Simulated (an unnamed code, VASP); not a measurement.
# One calculation of CuO, two programs

```
Cu O
1.0
     0.00000    2.11656    2.11656
     2.11656    0.00000    2.11656
     2.11656    2.11656    0.00000
Cu O
1 1
Cartesian
  0.0000 0.0000 0.0000
  2.1166 2.1166 2.1166
```

Alike in both runs: task single point; functional PBE; k mesh 2 × 2 × 2; occupations gaussian, width 0.1 eV; collinear spin.

```csv
,VASP,unnamed code
version,VASP 6.6.1,unnamed code
potentials or method,"VASP PAW PBE potentials, release 64 (Cu, O)","scalar-relativistic, plane waves, PAW"
plane-wave cutoff (eV),600,420
valence electrons in the cell,17,25
```

|  | VASP | unnamed code | unnamed code less VASP |
| --- | --- | --- | --- |
| pressure (GPa) | 4.4 | 4.2 | -0.23 |
| net moment per atom (μB) | 0.50 | 0.50 | 0.000 |
| size of the moment on the site where the two differ most (μB) | 0.53 | 0.56 | +0.030 |

Site moments also hang on the region over which each program counts them. VASP's potentials hold 17 valence electrons a cell and the unnamed code's 25, so a difference there can come from the potentials and not from the codes. The unnamed code's warnings: stability check not made.

The k mesh is coarse, so the values compare programs but aren't converged.

Cost of the runs:

- unnamed code: 2.7 s of wall time on 1 thread (processor not recorded), started by `dft run input.yaml --threads 1 --pin off --max-ram 1331MiB --backend cpu --events-out ev --progress --plain --runs-dir out`.

Each time is that of a single run on a host shared with other jobs, which can slow it. A run may also have computed things that aren't shown. The unnamed code was a development build. These times show the scale of the cost.
